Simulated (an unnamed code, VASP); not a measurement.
Te3Pt2Se: VASP beside the unnamed code

File INCAR:

```
SYSTEM = Te3Pt2Se
PREC = Accurate ; ENCUT = 500
EDIFF = 1E-6 ; ISMEAR = 0
SIGMA = 0.1 ; LREAL = .False.
LASPH = .True. ; NELM = 200
ALGO = Normal ; ISIF = 2
LWAVE = .False. ; LCHARG = .False.
ISPIN = 2 ; MAGMOM = 0 0 0 1 1 0
LORBIT = 11 ; LMAXMIX = 4
GGA = PE ; NBANDS = 35
GGA_COMPAT = .False.
```

Contents of KPOINTS:

```
Automatic mesh
0
Gamma
  6 6 2
  0 0 0
```

POSCAR

```
Te3Pt2Se
1.0
    3.4722418078      0.0000000000      0.0000000000
    0.0000000000      3.4722418078      0.0000000000
    0.0000000000      0.0000000000     10.8920015547
Te Pt Se
3 2 1
Direct
    0.5000000000      0.5000000000      0.1949270733
    0.5000000000      0.5000000000      0.5000000000
    0.5000000000      0.5000000000      0.8050729267
    0.0000000000      0.0000000000      0.3436978206
    0.0000000000      0.0000000000      0.6563021794
    0.0000000000      0.0000000000      0.0000000000
```

Input for the unnamed code:

```yaml
crystal:
  lattice:
    - [3.4722418078, 0.0, 0.0]
    - [0.0, 3.4722418078, 0.0]
    - [0.0, 0.0, 10.8920015547]
  atoms:
    - { symbol: Te, position: [0.5, 0.5, 0.1949270733] }
    - { symbol: Te, position: [0.5, 0.5, 0.5] }
    - { symbol: Te, position: [0.5, 0.5, 0.8050729267] }
    - { symbol: Pt, position: [0.0, 0.0, 0.3436978206], spin: 1.0 }
    - { symbol: Pt, position: [0.0, 0.0, 0.6563021794], spin: 1.0 }
    - { symbol: Se, position: [0.0, 0.0, 0.0] }
basis:
  ecutwfc: 420
kpoints:
  mp_grid: { grid: [6, 6, 2] }
hamiltonian:
  xc: pbe
scf:
  occupations: { method: gaussian, width: 0.1 }
  lower_state_search: "off"
output:
  forces: true
  stress: true
  eigenvalues: true
  populations: true
magnetization:
  spin_polarized: true
```

Change from the starting cell: species swapped into the Al3Ni2Pt type (P4/mmm, No. 123).

Alike in both runs: task single point; functional PBE; k mesh 6 × 6 × 2; occupations gaussian, width 0.1 eV; collinear spin.

|  | VASP | unnamed code |
| --- | --- | --- |
| version | VASP 6.6.1 | unnamed code |
| potentials or method | VASP PAW PBE potentials, release 64 (Te, Pt, Se) | scalar-relativistic, plane waves, PAW |
| plane-wave cutoff (eV) | 500 | 420 |
| valence electrons in the cell | 44 | 100 |

|  | VASP | unnamed code | unnamed code less VASP |
| --- | --- | --- | --- |
| gap on the k mesh at the Fermi level (eV) | none | none | - |
| pressure (GPa) | -0.2 | 0.0 | +0.18 |
| traceless stress, the component that is largest in VASP (GPa) | -0.12 | -0.10 | +0.011 |
| rms of the force components (eV/Å) | 0.004 | 0.004 | -0.0001 |
| net moment per atom (μB) | 0.00 | 0.00 | 0.000 |

Atom by atom the forces differ by 0.002 eV/Å (rms over components). A gap of «none» marks a metal or a gap that the smearing closes. VASP's potentials hold 44 valence electrons a cell and the unnamed code's 100, so a difference there can come from the potentials and not from the codes. The unnamed code's warnings: seeded moment not kept.

Spin-orbit coupling is off throughout.

Run times:

|  | VASP | unnamed code |
| --- | --- | --- |
| wall time | not given | 57 s |
| run on | 1 core | 1 thread |
| processor | virtual AMD Turin | AMD EPYC (Zen 3) |
| launch command | `mpirun -np 1 vasp_std > vasp.out` | `dft run input.yaml --threads 1 --pin off --max-ram 2560MiB --backend cpu --events-out ev --progress --plain --runs-dir out` |

Each time is that of a single run on a shared host, so it is rough. A time includes anything else that the run computed. The unnamed code was a development build. These times show the scale of the cost.
